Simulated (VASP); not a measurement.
Wanted: the native input for a VASP 6.6.1 run.

```
Task                   : single point
Functional             : PBE
Potentials or basis    : VASP PAW PBE potentials, release 64 (Ho_3, O), 4f in core
Cutoff                 : 600 eV
k mesh                 : 4 × 4 × 4
Occupations            : gaussian, width 0.1 eV
Spin                   : no spin polarisation
Dipole correction      : no
Mended                 : yes
Further INCAR settings : ALGO = Normal; EDIFF = 1e-06; NBANDS = 22
```

The structure of HoO3 lies in POSCAR:

```
HoO3
1.0
    3.4096256922      0.0000000000      0.0000000000
    0.0000000000      3.4096256922      0.0000000000
    0.0000000000      0.0000000000      4.2230392838
Ho O
1 3
Direct
    0.0000000000      0.0000000000      0.5000000000
    0.5000000000      0.5000000000      0.0000000000
    0.0000000000      0.0000000000      0.0000000000
    0.5000000000      0.5000000000      0.5000000000
```

The cell was built from a structure type or drawn by symmetry, and may not be a known phase.

These files were run (other wordings do the same):

INCAR

```
PREC = Accurate
ENCUT = 600
EDIFF = 1E-6
ISMEAR = 0
SIGMA = 0.1
LREAL = False
LASPH = True
NELM = 200
ALGO = Normal
ISIF = 2
LWAVE = False
LCHARG = False
GGA = PE
NBANDS = 22
GGA_COMPAT = False
LMAXMIX = 6
```

KPOINTS

```
Automatic mesh
0
Gamma
  4 4 4
```

Potentials or basis: VASP PAW PBE potentials, release 64 (Ho_3, O), 4f in core.

The run is started by

```sh
$ cat potpaw_PBE.64/Ho_3/POTCAR potpaw_PBE.64/O/POTCAR > POTCAR
$ mpirun -np 1 vasp_std > vasp.out
```

It gave:

| Property | Result |
| --- | --- |
| Pressure | 0.9 GPa |
| Band gap on the k mesh | zero (an odd number of electrons rules out a gap without spin polarisation) |

Caveat: the k points lie up to 0.46 Å⁻¹ apart, too coarse for converged energies and pressures of a metal; spin-orbit coupling is left out, which moves the levels of the heavy elements; the 4f electrons are frozen in the core, so they carry no moment and show no levels; an odd number of electrons without spin polarisation forces a metal; a magnetic or distorted state may lie lower; the run has no spin polarisation.

Run time: 16 s on 1 thread of Intel(R) Xeon(R) 6975P-C (Granite Rapids), with other jobs on the host, peak memory 0.18 GiB.
